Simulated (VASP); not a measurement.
# Ti8HO16 (a cell with a defect) in VASP: single point with PBE

Aim: the single point of Ti8HO16 (a cell with a defect) with PBE.

Everything below comes from runs of VASP 6.6.1. Logs are shortened: lines on timing, memory, paths and dates and some standing lists are left out, and cuts for length are marked.

### 1 The cell of the first run

The cell holds a defect, 25 atoms: a = 6.567 Å, b = 6.567 Å, c = 5.927 Å, α = 90.00°, β = 90.00°, γ = 90.00°.

### 2 Single point, PBE

INCAR

```
PREC = Accurate
ENCUT = 520
EDIFF = 1E-6
ISMEAR = -1
SIGMA = 0.01
LREAL = False
LASPH = True
NELM = 120
ALGO = Normal
ISIF = 2
LWAVE = False
LCHARG = True
GGA = PE
LELF = True
LVHAR = True
NBANDS = 114
NELECT = 192.0
GGA_COMPAT = False
```

KPOINTS

```
Automatic mesh
0
Gamma
  1 1 1
  0.25 0.25 0.25
```

POSCAR

```
Ti8HO16
1.0
    4.6435389800      4.6435389800      0.0000000000
   -4.6435389800      4.6435389800      0.0000000000
    0.0000000000      0.0000000000      5.9273749100
Ti O H
8 16 1
Direct
    0.0170037336      0.5131186602     -0.0055142454
    0.4875176045      0.0068966795     -0.0087871951
   -0.0081310828      0.0070127547      0.2321027472
    0.5003788081      0.5096553534      0.2537288467
   -0.0167556470      0.4748973810      0.4938953659
    0.5064846037      0.0165798113      0.4916110495
   -0.0112561777      0.0077584145      0.7518328210
    0.5011034709      0.5022325666      0.7571415792
    0.1949285887      0.4897810721      0.2437671013
    0.7067212129     -0.0058611546      0.2505664012
    0.0015707847      0.1931761538     -0.0071198466
    0.4993796779      0.6940671789     -0.0044439571
    0.0088138595      0.8069826734     -0.0084555137
    0.5068925899      0.3015614827     -0.0090579727
    0.3110423981      0.0018161794      0.2449828165
    0.8065138499      0.5047054650      0.2468446863
    0.1964511343      0.4949303774      0.7469790704
    0.7043853867     -0.0094580879      0.7428764110
    0.0018314695      0.1865009648      0.4935429333
    0.4865031843      0.6953303319      0.4938390172
    0.0394476068      0.7936626603      0.4937219333
    0.5069587033      0.3039626686      0.4920798911
    0.3123891080      0.0043811412      0.7438080207
    0.8064292162      0.5009593997      0.7420112726
    0.1894219051      0.7768443456      0.4964290339
```

Potentials or basis: VASP PAW PBE potentials, release 64 (Ti_sv, O, H).

The run is started by

```console
cat potpaw_PBE.64/Ti_sv/POTCAR potpaw_PBE.64/O/POTCAR potpaw_PBE.64/H/POTCAR > POTCAR
mpirun -np 1 vasp_std > vasp.out
```

OUTCAR:

```text
PREC = Accurate
   ENCUT = 520
   EDIFF = 1E-6
   ISMEAR = -1
   LREAL = False
   LASPH = True
   NELM = 120
   ISIF = 2
   GGA = PE
   NELECT = 192.0

 ion  position               nearest neighbor table
   1  0.017  0.513  0.994-  17 1.89   9 1.89  13 1.93  16 2.04  24 2.04  11 2.10
   2  0.488  0.007  0.991-  23 1.86  15 1.90  14 1.94  18 2.05  12 2.06  10 2.11
   3  0.992  0.007  0.232-  11 1.87  10 1.88  13 1.94  19 1.95  15 2.10  21 2.11   7 2.85
   4  0.500  0.510  0.254-  20 1.88  12 1.95  22 1.96   9 2.01  16 2.01  14 2.07
   5  0.983  0.475  0.494-  16 1.88  24 1.88  19 1.90   9 2.03  17 2.06  21 2.13
   6  0.506  0.017  0.492-  22 1.89  10 1.95  15 1.95  23 1.97  18 1.98  20 2.11
   7  0.989  0.008  0.752-  18 1.87  11 1.88  19 1.93  13 1.94  21 2.10  23 2.13   3 2.85
   8  0.501  0.502  0.757-  12 1.89  14 1.91  17 2.00  24 2.01  20 2.01  22 2.04
   9  0.195  0.490  0.244-   1 1.89   4 2.01   5 2.03
  10  0.707  0.994  0.251-   3 1.88   6 1.95   2 2.11
  11  0.002  0.193  0.993-   3 1.87   7 1.88   1 2.10
  12  0.499  0.694  0.996-   8 1.89   4 1.95   2 2.06
  13  0.009  0.807  0.992-   1 1.93   3 1.94   7 1.94
  14  0.507  0.302  0.991-   8 1.91   2 1.94   4 2.07
  15  0.311  0.002  0.245-   2 1.90   6 1.95   3 2.10
  16  0.807  0.505  0.247-   5 1.88   4 2.01   1 2.04
  17  0.196  0.495  0.747-   1 1.89   8 2.00   5 2.06
  18  0.704  0.991  0.743-   7 1.87   6 1.98   2 2.05
  19  0.002  0.187  0.494-   5 1.90   7 1.93   3 1.95
  20  0.487  0.695  0.494-   4 1.88   8 2.01   6 2.11
  21  0.039  0.794  0.494-  25 0.99   7 2.10   3 2.11   5 2.13
  22  0.507  0.304  0.492-   6 1.89   4 1.96   8 2.04
  23  0.312  0.004  0.744-   2 1.86   6 1.97   7 2.13
  24  0.806  0.501  0.742-   5 1.88   8 2.01   1 2.04
  25  0.189  0.777  0.496-  21 0.99

  LATTYP: Found a simple tetragonal cell.
 ALAT       =     6.5669558029
 C/A-ratio  =     0.9026061828

  Lattice vectors:

 A1 = (   4.6435389800,   4.6435389800,   0.0000000000)
 A2 = (  -4.6435389800,   4.6435389800,   0.0000000000)
 A3 = (   0.0000000000,   0.0000000000,   5.9273749100)

Analysis of symmetry for initial positions (statically):
=====================================================================
 Subroutine PRICEL returns:
 Original cell was already a primitive cell.

 Routine SETGRP: Setting up the symmetry group for a
 simple tetragonal supercell.

 Subroutine GETGRP returns: Found  1 space group operations
 (whereof  1 operations were pure point group operations)
 out of a pool of 16 trial point group operations.

The static configuration has the point symmetry C_1 .

Analysis of symmetry for dynamics (positions and initial velocities):
=====================================================================
 Subroutine PRICEL returns:
 Original cell was already a primitive cell.

 Routine SETGRP: Setting up the symmetry group for a
 simple tetragonal supercell.

 Subroutine GETGRP returns: Found  1 space group operations
 (whereof  1 operations were pure point group operations)
 out of a pool of 16 trial point group operations.

The dynamic configuration has the point symmetry C_1 .

 Subroutine INISYM returns: Found  1 space group operations
 (whereof  1 operations are pure point group operations),
 and found     1 'primitive' translations

----------------------------------------------------------------------------------------

                                     Primitive cell

  volume of cell :     255.6175

  direct lattice vectors                    reciprocal lattice vectors
     4.643538980  4.643538980  0.000000000     0.107676495  0.107676495  0.000000000
    -4.643538980  4.643538980  0.000000000    -0.107676495  0.107676495  0.000000000
     0.000000000  0.000000000  5.927374910     0.000000000  0.000000000  0.168708748

  length of vectors
     6.566955803  6.566955803  5.927374910     0.152277559  0.152277559  0.168708748

  position of ions in fractional coordinates (direct lattice)
     0.017003734  0.513118660  0.994485755
     0.487517604  0.006896680  0.991212805
     0.991868917  0.007012755  0.232102747
     0.500378808  0.509655353  0.253728847
     0.983244353  0.474897381  0.493895366
     0.506484604  0.016579811  0.491611050
[... 17 lines left out ...]
     0.806429216  0.500959400  0.742011273
     0.189421905  0.776844346  0.496429034

  ion indices of the primitive-cell ions
   primitive index   ion index
                 1           1
                 2           2
                 3           3
                 4           4
                 5           5
                 6           6
[... 17 lines left out ...]
                24          24
                25          25

----------------------------------------------------------------------------------------

 KPOINTS: Automatic mesh

Automatic generation of k-mesh.
 Grid dimensions read from file:
 generate k-points for:    1    1    1

 Generating k-lattice:

  Cartesian coordinates                     Fractional coordinates (reciprocal lattice)
     0.107676495  0.107676495  0.000000000     1.000000000  0.000000000  0.000000000
    -0.107676495  0.107676495  0.000000000     0.000000000  1.000000000  0.000000000
     0.000000000  0.000000000  0.168708748     0.000000000  0.000000000  1.000000000

  Length of vectors
     0.152277559  0.152277559  0.168708748

  Shift w.r.t. Gamma in fractional coordinates (k-lattice)
     0.250000000  0.250000000  0.250000000

 Subroutine IBZKPT returns following result:
 ===========================================

 Found      4 irreducible k-points:

 Following reciprocal coordinates:
            Coordinates               Weight
  0.250000  0.250000  0.250000      2.000000
 -0.250000  0.250000  0.250000      2.000000
 -0.250000 -0.250000  0.250000      2.000000
  0.250000 -0.250000  0.250000      2.000000
   k-points           NKPTS =      4   k-points in BZ     NKDIM =      4   number of bands    NBANDS=    114
   number of dos      NEDOS =    301   number of ions     NIONS =     25
   total plane-waves  NPLWV = 120000
   dimension x,y,z NGX =    50 NGY =   50 NGZ =   48
   dimension x,y,z NGXF=   100 NGYF=  100 NGZF=   96
   ions per type =               8  16   1
   NGX,Y,Z   is equivalent  to a cutoff of  12.66, 12.66, 13.46 a.u.
   NGXF,Y,Z  is equivalent  to a cutoff of  25.32, 25.32, 26.93 a.u.
 SYSTEM =  unknown system
   PREC   = accura    normal or accurate (medium, high low for compatibility)
   ISTART =      0    job   : 0-new  1-cont  2-samecut
   ICHARG =      2    charge: 1-file 2-atom 10-const
   ISPIN  =      1    spin polarized calculation?
   LNONCOLLINEAR =      F non collinear calculations
   LSORBIT =      F    spin-orbit coupling
   LASPH  =      T    aspherical Exc in radial PAW
   ENCUT  =  520.0 eV  38.22 Ry    6.18 a.u.  12.21 12.21 11.02*2*pi/ulx,y,z
   NELM   =    120;   NELMIN=  2; NELMDL= -5     # of ELM steps
   EDIFF  = 0.1E-05   stopping-criterion for ELM
   LREAL  =      F    real-space projection
   EDIFFG = 0.1E-04   stopping-criterion for IOM
   NSW    =      0    number of steps for IOM
   IBRION =     -1    ionic relax: 0-MD 1-quasi-New 2-CG
   NFREE  =      0    steps in history (QN), initial steepest desc. (CG)
   ISIF   =      2    stress and relaxation
   ISYM   =      2    0-nonsym 1-usesym 2-fastsym
   POTIM  = 0.5000    time-step for ionic-motion
   TEBEG  =    0.0;   TEEND  =   0.0 temperature during run
   PSTRESS=    0.0 pullay stress
   NELECT =     192.0000    total number of electrons
   NUPDOWN=      -1.0000    fix difference up-down
   EMIN   =  10.00;   EMAX   =-10.00  energy-range for DOS
   EFERMI =   0.00;   METHOD = LEGACY
   ISMEAR =    -1;   SIGMA  =   0.01  broadening in eV -4-tet -1-fermi 0-gaus
   EFERMI_NEDOS =   21; number of points for ismear=-14 and -15
   IALGO  =     38    algorithm
   IMIX   =      4    mixing-type and parameters
     AMIX     =   0.40;   BMIX     =  1.00
     AMIX_MAG =   1.60;   BMIX_MAG =  1.00
  volume/ion in A,a.u.               =      10.22        69.00
  Fermi-wavevector in a.u.,A,eV,Ry     =   1.488144  2.812185 30.131101  2.214573
  Thomas-Fermi vector in A             =   2.601216
   LORBIT       =      0    0 simple, 1 ext, 2 COOP (PROOUT), +10 PAW based schemes
   GGA     = PE    functional components
   LHFCALC =     F    Hartree Fock is set to
   AEXX    =    0.0000 exact exchange contribution
   IVDW    =     0    specifies the selected vdW correction
   LEPSILON=     F    determine dielectric tensor
   LRPA    =     F    only Hartree local field effects (RPA)
 non-spin polarized calculation
  energy-cutoff  :      520.00
  volume of cell :      255.62
 maximum number of plane-waves:      6869
 NGX is ok and might be reduce to    50

 number of electron     192.0000019 magnetization

 Free energy of the ion-electron system (eV)
  ---------------------------------------------------
  ext. energy  EPLUGINS =         0.00000000
  ---------------------------------------------------
  free energy    TOTEN  =      -224.53401770 eV

  energy without entropy =     -224.53401770  energy(sigma->0) =     -224.53401770

 E-fermi :   4.5327     XC(G=0): -11.2769

 val. band max:        4.2750561663   @ k =   0.2500  -0.2500   0.2500
 cond. band min:       6.7889387647   @ k =   0.2500  -0.2500   0.2500
 fundamental gap:      2.5138825985
 Fermi energy:         4.5326505641

 k-point     1 :       0.2500    0.2500    0.2500
  band No.  band energies     occupation
      1     -52.3661      2.00000
      2     -52.3321      2.00000
      3     -52.1850      2.00000
      4     -52.1772      2.00000
      5     -52.1553      2.00000
      6     -52.1517      2.00000
[... 100 lines left out ...]
    107       7.5576      0.00000
    108       7.6367      0.00000

 k-point     2 :      -0.2500    0.2500    0.2500
  band No.  band energies     occupation
      1     -52.3661      2.00000
      2     -52.3321      2.00000
      3     -52.1850      2.00000
      4     -52.1772      2.00000
      5     -52.1553      2.00000
      6     -52.1517      2.00000
[... 100 lines left out ...]
    107       7.5536      0.00000
    108       7.6176      0.00000

 k-point     3 :      -0.2500   -0.2500    0.2500
  band No.  band energies     occupation
      1     -52.3661      2.00000
      2     -52.3321      2.00000
      3     -52.1850      2.00000
      4     -52.1772      2.00000
      5     -52.1553      2.00000
      6     -52.1518      2.00000
[... 100 lines left out ...]
    107       7.5709      0.00000
    108       7.6710      0.00000

 k-point     4 :       0.2500   -0.2500    0.2500
  band No.  band energies     occupation
      1     -52.3661      2.00000
      2     -52.3321      2.00000
      3     -52.1850      2.00000
      4     -52.1772      2.00000
      5     -52.1553      2.00000
      6     -52.1518      2.00000
[... 100 lines left out ...]
    107       7.5727      0.00000
    108       7.6197      0.00000
 [bands above 108 left out]

------------------------ aborting loop because EDIFF is reached ----------------------------------------

  FORCE on cell =-STRESS in cart. coord.  units (eV):
  Direction    XX          YY          ZZ          XY          YZ          ZX
  --------------------------------------------------------------------------------------
  -------------------------------------------------------------------------------------
  Total       -7.5078892     -3.7341643     -2.7605351     -3.5019696     -0.0757610     -0.0965367
  in kB      -47.0584755    -23.4052571    -17.3026759    -21.9498912     -0.4748600     -0.6050795
  external PRESSURE =     -29.2554695 kB  Pullay stress =       0.0000000 kB

 VOLUME and BASIS-vectors are now :
 -----------------------------------------------------------------------------
  energy-cutoff  :      520.00
  volume of cell :      255.62
      direct lattice vectors                 reciprocal lattice vectors
     4.643538980  4.643538980  0.000000000     0.107676495  0.107676495  0.000000000
    -4.643538980  4.643538980  0.000000000    -0.107676495  0.107676495  0.000000000
     0.000000000  0.000000000  5.927374910     0.000000000  0.000000000  0.168708748

 POSITION                                       TOTAL-FORCE (eV/Angst)
 -----------------------------------------------------------------------------------
     -2.30373      2.46164      5.89469        -0.047376     -0.059938     -0.058086
      2.23178      2.29583      5.87529         0.109402     -0.015209      0.078146
      4.57322      4.63835      1.37576         0.070076     -0.002586      0.094238
     -0.04308      4.69013      1.50395         0.021321     -0.077349     -0.113237
      2.36053      6.77094      2.92750        -0.024065      0.046270      0.013147
      2.27489      2.42887      2.91396         0.085324     -0.075725     -0.019318
[... 17 lines left out ...]
      1.41846      6.07091      4.39818        -0.037012      0.036399      0.064940
     -2.72772      4.48690      2.94252         0.072984      0.044805     -0.007202
 -----------------------------------------------------------------------------------
    total drift:                               -0.001628     -0.000451      0.002485

  FREE ENERGIE OF THE ION-ELECTRON SYSTEM (eV)
  ---------------------------------------------------
  free  energy   TOTEN  =      -224.5340176963 eV

  energy  without entropy=     -224.5340176963  energy(sigma->0) =     -224.53401770
```

Run time: 4 min. Hardware: 1 thread of Intel Xeon (Emerald Rapids), shared host; peak memory 0.37 GiB.

What came out:

```yaml
Free_energy: -224.5340 eV
Largest_force: 0.197 eV/Å
```

Forces in eV/Å, atoms in the order of the input:
```
Ti  -0.047 -0.060 -0.058
Ti   0.109 -0.015  0.078
Ti   0.070 -0.003  0.094
Ti   0.021 -0.077 -0.113
Ti  -0.024  0.046  0.013
Ti   0.085 -0.076 -0.019
Ti   0.077  0.000  0.011
Ti  -0.002 -0.011 -0.141
O    0.024  0.138 -0.004
O   -0.009 -0.081 -0.130
O   -0.059  0.055 -0.004
O   -0.037  0.060  0.023
O    0.037 -0.024  0.114
O   -0.031  0.058  0.146
O   -0.035  0.046 -0.034
O   -0.008 -0.046 -0.003
O    0.057 -0.070 -0.079
O   -0.042  0.042 -0.093
O   -0.013  0.009  0.002
O   -0.047  0.064  0.077
O   -0.062 -0.029  0.023
O   -0.009  0.049  0.115
O   -0.090 -0.158 -0.074
O   -0.037  0.036  0.065
H    0.073  0.045 -0.007
```

Levels at points of the mesh, in eV from the Fermi level:
```
           k point  band 93  band 94  band 95  band 96  band 97  band 98  band 99  band 100
(0.25, 0.25, 0.25)    -0.86    -0.82    -0.74    -0.32     2.31     2.36     2.45      2.56
```

Caveat: the cell carries a net charge on a neutralising background, which shifts energy and pressure; the cell is charged against a uniform background, so pressure and absolute levels hang on convention.
